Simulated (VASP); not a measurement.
Runs of VASP 6.6.1 on InAs. The structure is that of space group F-43m (No. 216), or close to it. The cells are those of the table. 

| task | cell | smearing | gap on the mesh (eV) | pressure (GPa) |
| --- | --- | --- | --- | --- |
| relaxation of cell and atoms | relaxed to 25 GPa from a = 3.936 Å, angles 60.0°, 2 atoms | gaussian 0.02 eV | 0.92 | 25.0 |
| single point | a = 4.260 Å, angles 60.0°, 2 atoms | gaussian 0.1 eV | none | 0.1 |
| relaxation of cell and atoms | relaxed to 1e-06 GPa from a = 4.197 Å, angles 60.0°, 2 atoms | gaussian 0.1 eV | none | 0.0 |
| relaxation of cell and atoms | relaxed to 18.75 GPa from a = 3.991 Å, angles 60.0°, 2 atoms | gaussian 0.02 eV | 0.75 | 18.8 |
| single point | a = 4.197 Å, angles 60.0°, 2 atoms | gaussian 0.01 eV | none | (a) |

Alike in all rows: level PBEsol+D3(BJ); potentials or basis VASP PAW PBE potentials, release 64 (In_d, As); no spin polarisation; k mesh 10 × 10 × 10; cutoff (eV) 500.

Q: Estimate the missing entries.

A: (a) 3.1.

Caveats: the PAW data sets were made with another functional, which shifts forces and pressure a little; spin-orbit coupling is left out, which moves the levels of the heavy elements; semilocal functionals underestimate gaps, and a narrow one can read as zero (at least some runs); the cell is relaxed towards a set pressure, so the run minimises the enthalpy, not the energy (at least some runs); the cell stands under pressure (at least some runs).

A k mesh can miss the band edges, and the runs leave out spin-orbit coupling on As, In.

A gap of «none» marks levels without a gap at the run's occupations.

Wall-clock times with 2 atoms in the input: PBEsol+D3(BJ) single point (2 runs), 23 to 24 s each; PBEsol+D3(BJ) cell relaxation (3 runs), 46 to 79 s each. They ran on one MPI rank of Intel Xeon (Emerald Rapids) or Intel Xeon 8481C. Launch command: `mpirun -np 1 vasp_std > vasp.out`. This isn't a like-for-like benchmark. The hosts were shared, so the times are rough.
